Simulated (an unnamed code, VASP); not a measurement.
# BaTe in VASP and in the unnamed code

```xyz
8
Lattice="4.9416 0.0000 0.0000 -2.4708 4.2796 0.0000 0.0000 0.0000 16.8018" Properties=species:S:1:pos:R:3 pbc="T T T"
Ba    2.4708    1.4265   14.7376
Ba    0.0000    2.8530    2.0642
Ba    0.0000    2.8530    6.3367
Ba    2.4708    1.4265   10.4651
Te    0.0000    0.0000    0.0000
Te    0.0000    0.0000    8.4009
Te    2.4708    1.4265    4.2005
Te    0.0000    2.8530   12.6014
```

Alike in both runs: task single point; functional PBE; k mesh 3 × 3 × 1; occupations gaussian, width 0.1 eV; no spin polarisation.

```csv
,VASP,unnamed code
version,VASP 6.6.1,unnamed code
potentials or method,"VASP PAW PBE potentials, release 64 (Ba_sv, Te)","scalar-relativistic, plane waves, PAW"
plane-wave cutoff (eV),520,420
valence electrons in the cell,64,104
```

The unnamed code gave:

```
gap on the k mesh at the Fermi level (eV)                     : 1.90
least direct gap on the mesh (eV)                             : 2.22
pressure (GPa)                                                : 0.1
traceless stress, the component that is largest in VASP (GPa) : -0.12
```

Problem. Which values does VASP return?

Solution. gap on the k mesh at the Fermi level (eV): 1.83; least direct gap on the mesh (eV): 2.18; pressure (GPa): 0.4; traceless stress, the component that is largest in VASP (GPa): -0.10.

VASP's potentials hold 64 valence electrons a cell and the unnamed code's 104, so a difference there can come from the potentials and not from the codes.

The k mesh is coarse, so the values compare programs but aren't converged. Spin-orbit coupling is off throughout.

Cost of the runs:

- unnamed code: 1.1 s of wall time on 4 threads of an Arm Neoverse V2, started by `dft run input.yaml --threads 4 --pin off --max-ram 8192MiB --backend cpu --events-out ev --progress --plain --runs-dir out`.

Each time is that of a single run on a shared host, so it is rough. A time includes anything else that the run computed. The unnamed code was a development build.
